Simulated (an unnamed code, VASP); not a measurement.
**Two plane-wave programs on SiO2**

```xyz
9
Lattice="3.9568 2.2845 2.6183 -3.9568 2.2845 2.6183 0.0000 -4.5690 2.6183" Properties=species:S:1:pos:R:3 pbc="T T T"
Si    1.7104    0.0000    3.9274
Si   -0.8552    1.4813    3.9274
Si   -0.8552   -1.4813    3.9274
O    -1.5173    0.0000    3.9274
O     0.7586   -1.3140    3.9274
O     0.7586    1.3140    3.9274
O    -1.3135   -2.2939    2.6183
O     2.6434    0.0095    2.6183
O    -1.3299    2.2845    2.6183
```

Alike in both runs: functional r2SCAN; dispersion rVV10; k mesh 6 × 6 × 6; occupations gaussian, width 0.02 eV; no spin polarisation.

The unnamed code relaxed the structure, and its values are those at the end. VASP's run is a single point on that final structure, the one shown.

|  | VASP | unnamed code |
| --- | --- | --- |
| version | VASP 6.6.1 | unnamed code |
| potentials or method | VASP PAW PBE potentials, release 64 (Si, O) | scalar-relativistic, plane waves, PAW |
| plane-wave cutoff (eV) | 660 | 500 |
| valence electrons in the cell | 48 | 48 |

```csv
,VASP,unnamed code,unnamed code less VASP
gap on the k mesh at the Fermi level (eV),6.21,6.21,+0.004
least direct gap on the mesh (eV),6.21,6.21,+0.004
pressure (GPa),0.0,0.0,+0.01
rms of the force components (eV/Å),0.028,0.001,-0.0262
```

VASP's potentials were made for PBE, not for r2SCAN.

Cost of the runs:

|  | unnamed code | VASP |
| --- | --- | --- |
| wall time | 68 s | not given |
| run on | 2 threads | 1 core |
| processor | Intel Xeon Platinum 8488C (Sapphire Rapids) | virtual AMD Turin |
| launch command | `dft run input.yaml --threads 2 --pin off --max-ram 5120MiB --backend cpu --events-out ev --progress --plain --runs-dir out` | `mpirun -np 1 vasp_std > vasp.out` |

Each time is that of a single run on a host shared with other jobs, which can slow it. The unnamed code's time covers its whole relaxation, of 5 steps. The unnamed code was a development build. These times show the scale of the cost.
